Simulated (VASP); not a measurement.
Input of a VASP 6.6.1 run:

File INCAR:

```
ALGO = All ; EDIFF = 1E-6
ENCUT = 800 ; GGA = PE
GGA_COMPAT = False ; ISEARCH = 1
ISIF = 2 ; ISMEAR = -1
KPAR = 4 ; LASPH = True
LCHARG = False ; LMAXMIX = 6
LREAL = False ; LWAVE = False
NBANDS = 32 ; NELM = 300
PREC = Accurate ; SIGMA = 0.1
```

Contents of KPOINTS:

```
k-points
0
Gamma
  10 10 10
```

Contents of POSCAR:

```
GdO
1.0
    0.0000000000      5.4000000000      5.4000000000
    2.7000000000      0.0000000000      2.7000000000
    2.7000000000      2.7000000000      0.0000000000
Gd O
2 2
Direct
    0.0000000000      0.0000000000      0.0000000000
    0.5000000000      0.0000000000      0.0000000000
    0.1250000000      0.2500000000      0.2500000000
    0.6250000000      0.2500000000      0.2500000000
```

Potentials or basis: VASP PAW PBE potentials, release 64 (Gd, O).

The run is started by

```console
$ cat potpaw_PBE.64/Gd/POTCAR potpaw_PBE.64/O/POTCAR > POTCAR
$ mpirun -np 4 vasp_std > vasp.out
```

Predict the pressure.

-3.5 GPa.

Predict the band gap on the k mesh.

zero (bands 24 and 25 overlap by 0.02 eV).

Caveat: the cell stands under tension; spin-orbit coupling is left out, which moves the levels of the heavy elements; the run has no spin polarisation; semilocal functionals describe open f shells poorly, which spoils levels, moments and volumes. With open d or f shells a metallic result of PBE can be an artefact of self-interaction; +U or a hybrid may open a gap.

The PBE single point behind this (4 atoms in its input) took 12 min on 4 MPI ranks of Intel Xeon Platinum 8259CL (Skylake/Cascade Lake). The host was shared, so the time is rough.
